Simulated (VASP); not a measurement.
# CaMn2Bi2 (P-3m1) in VASP: relaxation of shape and atoms at fixed volume with PBE

Aim: the relaxation of shape and atoms at fixed volume of CaMn2Bi2 with PBE.

Program: VASP 6.6.1. These are calculated values, not measurements. Logs are shortened: lines on timing, memory, paths and dates and some standing lists are left out, and cuts for length are marked.

## 1. The cell of the first run

The structure is trigonal, space group P-3m1 (No. 164). The conventional cell has a = 3.881 Å, b = 3.881 Å, c = 9.058 Å, α = 90.00°, β = 90.00°, γ = 120.00°. Within 4.3 Å of Ca (site symmetry -3m) lie 6 Bi at 3.28 Å and 6 Ca at 3.88 Å. Within 3.2 Å of Mn (site symmetry 3m) lie 3 Mn at 2.46 Å and 4 Bi at 2.65 to 2.77 Å. Within 3.5 Å of Bi (site symmetry 3m) lie 4 Mn at 2.65 to 2.77 Å and 3 Ca at 3.28 Å.

## 2. Relaxation of shape and atoms at fixed volume, PBE (23.64 Å³/atom)

Input file INCAR:

```
PREC     = Accurate       # precision mode
ENCUT    = 500            # plane-wave cutoff, eV
EDIFF    = 1E-7           # SCF threshold, eV
ISMEAR   = 0              # smearing method
SIGMA    = 0.05           # smearing width, eV
LREAL    = False          # projectors in reciprocal space
LASPH    = True           # aspherical terms in the spheres
NELM     = 120            # most SCF steps
ALGO     = Normal         # electronic algorithm
ISIF     = 4              # what is computed and relaxed
LWAVE    = False          # write WAVECAR
LCHARG   = False          # write CHGCAR
GGA      = PE             # functional
IBRION   = 2              # ionic algorithm
NSW      = 60             # ionic steps
EDIFFG   = -0.01          # ionic threshold
GGA_COMPAT= False        
NELMIN   = 4
```

Input file KPOINTS:

```
Automatic mesh
0
Gamma
  12 12 6
```

Input file POSCAR:

```
CaMn2Bi2
1.0
    3.8814313334      0.0000000000      0.0000000000
   -1.9407156667      3.3614181378      0.0000000000
    0.0000000000      0.0000000000      9.0576677335
Ca Mn Bi
1 2 2
Direct
    0.0000000000      0.0000000000      0.0000000000
    0.6666666667      0.3333333333      0.5561300001
    0.3333333333      0.6666666667      0.4438699999
    0.6666666667      0.3333333333      0.2638863536
    0.3333333333      0.6666666667      0.7361136464
```

Potentials or basis: VASP PAW PBE potentials, release 64 (Ca_sv, Mn_pv, Bi_d).

The run is started by

```
$ cat potpaw_PBE.64/Ca_sv/POTCAR potpaw_PBE.64/Mn_pv/POTCAR potpaw_PBE.64/Bi_d/POTCAR > POTCAR
$ mpirun -np 1 vasp_std > vasp.out
```

OUTCAR:

```text
PREC = Accurate
   ENCUT = 500
   EDIFF = 1E-7
   ISMEAR = 0
   LREAL = False
   LASPH = True
   NELM = 120
   ISIF = 4
   GGA = PE
   IBRION = 2
   NSW = 60
   EDIFFG = -0.01
   NELMIN = 4

 ion  position               nearest neighbor table
   1  0.000  0.000  0.000-   4 3.28   5 3.28   4 3.28   5 3.28   4 3.28   5 3.28
   2  0.667  0.333  0.556-   3 2.46   3 2.46   3 2.46   4 2.65   5 2.77   5 2.77   5 2.77
   3  0.333  0.667  0.444-   2 2.46   2 2.46   2 2.46   5 2.65   4 2.77   4 2.77   4 2.77
   4  0.667  0.333  0.264-   2 2.65   3 2.77   3 2.77   3 2.77   1 3.28   1 3.28   1 3.28
   5  0.333  0.667  0.736-   3 2.65   2 2.77   2 2.77   2 2.77   1 3.28   1 3.28   1 3.28

  LATTYP: Found a hexagonal cell.
 ALAT       =     3.8814313334
 C/A-ratio  =     2.3335895847

  Lattice vectors:

 A1 = (   3.8814313334,   0.0000000000,   0.0000000000)
 A2 = (  -1.9407156667,   3.3614181378,   0.0000000000)
 A3 = (   0.0000000000,   0.0000000000,   9.0576677335)

Analysis of symmetry for initial positions (statically):
=====================================================================
 Subroutine PRICEL returns:
 Original cell was already a primitive cell.

 Routine SETGRP: Setting up the symmetry group for a
 hexagonal supercell.

 Subroutine GETGRP returns: Found 12 space group operations
 (whereof 12 operations were pure point group operations)
 out of a pool of 24 trial point group operations.

The static configuration has the point symmetry D_3d.

Analysis of symmetry for dynamics (positions and initial velocities):
=====================================================================
 Subroutine PRICEL returns:
 Original cell was already a primitive cell.

 Routine SETGRP: Setting up the symmetry group for a
 hexagonal supercell.

 Subroutine GETGRP returns: Found 12 space group operations
 (whereof 12 operations were pure point group operations)
 out of a pool of 24 trial point group operations.

The dynamic configuration has the point symmetry D_3d.

 Subroutine INISYM returns: Found 12 space group operations
 (whereof 12 operations are pure point group operations),
 and found     1 'primitive' translations

----------------------------------------------------------------------------------------

                                     Primitive cell

  volume of cell :     118.1764

[... 101 lines left out ...]
   ISYM   =      2    0-nonsym 1-usesym 2-fastsym
   POTIM  = 0.5000    time-step for ionic-motion
   TEBEG  =    0.0;   TEEND  =   0.0 temperature during run
   PSTRESS=    0.0 pullay stress
   NELECT =      66.0000    total number of electrons
   NUPDOWN=      -1.0000    fix difference up-down
   EMIN   =  10.00;   EMAX   =-10.00  energy-range for DOS
   EFERMI =   0.00;   METHOD = LEGACY
   ISMEAR =     0;   SIGMA  =   0.05  broadening in eV -4-tet -1-fermi 0-gaus
   EFERMI_NEDOS =   21; number of points for ismear=-14 and -15
   IALGO  =     38    algorithm
   IMIX   =      4    mixing-type and parameters
     AMIX     =   0.40;   BMIX     =  1.00
     AMIX_MAG =   1.60;   BMIX_MAG =  1.00
  volume/ion in A,a.u.               =      23.64       159.50
  Fermi-wavevector in a.u.,A,eV,Ry     =   1.348174  2.547679 24.729574  1.817572
  Thomas-Fermi vector in A             =   2.475864
   LORBIT       =      0    0 simple, 1 ext, 2 COOP (PROOUT), +10 PAW based schemes
   GGA     = PE    functional components
   LHFCALC =     F    Hartree Fock is set to
   AEXX    =    0.0000 exact exchange contribution
   IVDW    =     0    specifies the selected vdW correction
   LEPSILON=     F    determine dielectric tensor
   LRPA    =     F    only Hartree local field effects (RPA)
 conjugate gradient relaxation of ions
 non-spin polarized calculation
 Gauss-broadening in eV      SIGMA  =   0.05
  energy-cutoff  :      500.00
  volume of cell :      118.18
 maximum number of plane-waves:      3033
   NGX = 15   NGY = 15   NGZ = 33

--------------------------------------- Ionic step        1  -------------------------------------------

 number of electron      65.9999995 magnetization

 Free energy of the ion-electron system (eV)
  ---------------------------------------------------
  ext. energy  EPLUGINS =         0.00000000
  ---------------------------------------------------
  free energy    TOTEN  =       -26.19862937 eV

  energy without entropy =      -26.18735156  energy(sigma->0) =      -26.19299046

------------------------ aborting loop because EDIFF is reached ----------------------------------------

  FORCE on cell =-STRESS in cart. coord.  units (eV):
  Direction    XX          YY          ZZ          XY          YZ          ZX
  --------------------------------------------------------------------------------------
  -------------------------------------------------------------------------------------
  Total       -0.9996033     -0.9996033     -1.2715690      0.0000000     -0.0000000      0.0000000
  in kB      -13.5521259    -13.5521259    -17.2393020      0.0000000     -0.0000000      0.0000000
  external PRESSURE =     -14.7811846 kB  Pullay stress =       0.0000000 kB
[... 143 lines left out ...]
--------------------------------------- Ionic step        5  -------------------------------------------

 number of electron      66.0000000 magnetization

 Free energy of the ion-electron system (eV)
  ---------------------------------------------------
  ext. energy  EPLUGINS =         0.00000000
  ---------------------------------------------------
  free energy    TOTEN  =       -26.20082313 eV

  energy without entropy =      -26.18980832  energy(sigma->0) =      -26.19531572

 E-fermi :   6.8353     XC(G=0): -10.3928

 val. band max:        6.8328081123   @ k =   0.4167   0.1667   0.0000
 cond. band min:       6.8354785356   @ k =   0.3333   0.1667   0.3333
 fundamental gap:      0.0026704233
 Fermi energy:         6.8353246352

 k-point     1 :       0.0000    0.0000    0.0000
  band No.  band energies     occupation
      1     -41.0770      2.00000
      2     -41.0770      2.00000
      3     -40.9931      2.00000
      4     -40.9460      2.00000
      5     -40.8523      2.00000
      6     -40.8523      2.00000
[... 997 lines left out ...]
     38       8.5045      0.00000
     39       8.9085      0.00000

 [... further k-points ...]

------------------------ aborting loop because EDIFF is reached ----------------------------------------

  FORCE on cell =-STRESS in cart. coord.  units (eV):
  Direction    XX          YY          ZZ          XY          YZ          ZX
  --------------------------------------------------------------------------------------
  -------------------------------------------------------------------------------------
  Total       -0.9002084     -0.9002084     -0.8693865      0.0000000      0.0000000      0.0000000
  in kB      -12.2045796    -12.2045796    -11.7867118      0.0000000      0.0000000      0.0000000
  external PRESSURE =     -12.0652903 kB  Pullay stress =       0.0000000 kB
[... 20 lines left out ...]
  FREE ENERGIE OF THE ION-ELECTRON SYSTEM (eV)
  ---------------------------------------------------
  free  energy   TOTEN  =       -26.2008231277 eV

  energy  without entropy=      -26.1898083214  energy(sigma->0) =      -26.19531572

 reached required accuracy - stopping structural energy minimisation
```

It took 19 min on 1 thread of Intel Xeon Platinum 8375C at 2.90GHz (Ice Lake), shared host; peak memory 0.53 GiB.

Results:

| Property | Result |
| --- | --- |
| Free energy | -26.2008 eV |
| Energy gained by relaxing | 0.4 meV/atom |
| Ionic steps | 5 |
| Pressure after relaxing | -1.2 GPa |
| Largest force after relaxing | 0.005 eV/Å |
| Band gap on the k mesh | zero (bands 33 and 34 overlap by 0.41 eV) |

Forces in eV/Å, atoms in the order of the input:
```
Ca   0.000  0.000  0.000
Mn   0.000  0.000 -0.005
Mn   0.000  0.000  0.005
Bi   0.000  0.000  0.005
Bi   0.000  0.000 -0.005
```

The path:
| step | energy change (eV) | largest force (eV/Å) | pressure (GPa) | volume (Å³) |
| --- | --- | --- | --- | --- |
| 1 | 0.0000 | 0.1488 | -1.48 | 118.18 |
| 2 | -0.0018 | 0.0545 | -1.28 | 118.18 |
| 3 | -0.0019 | 0.0454 | -1.24 | 118.18 |
| 4 | -0.0021 | 0.0146 | -1.22 | 118.18 |
| 5 | -0.0022 | 0.0054 | -1.21 | 118.18 |

Final structure:
```yaml
crystal:
  lattice:
    - [3.88427, 0.00000, 0.00000]
    - [-1.94213, 3.36388, 0.00000]
    - [0.00000, 0.00000, 9.04444]
  atoms:
    - { symbol: Ca, position: [0.00000, 0.00000, 0.00000] }
    - { symbol: Mn, position: [0.66667, 0.33333, 0.55606] }
    - { symbol: Mn, position: [0.33333, 0.66667, 0.44394] }
    - { symbol: Bi, position: [0.66667, 0.33333, 0.26529] }
    - { symbol: Bi, position: [0.33333, 0.66667, 0.73471] }
```

Caveat: spin-orbit coupling is left out, which moves the levels of the heavy elements; the run has no spin polarisation.
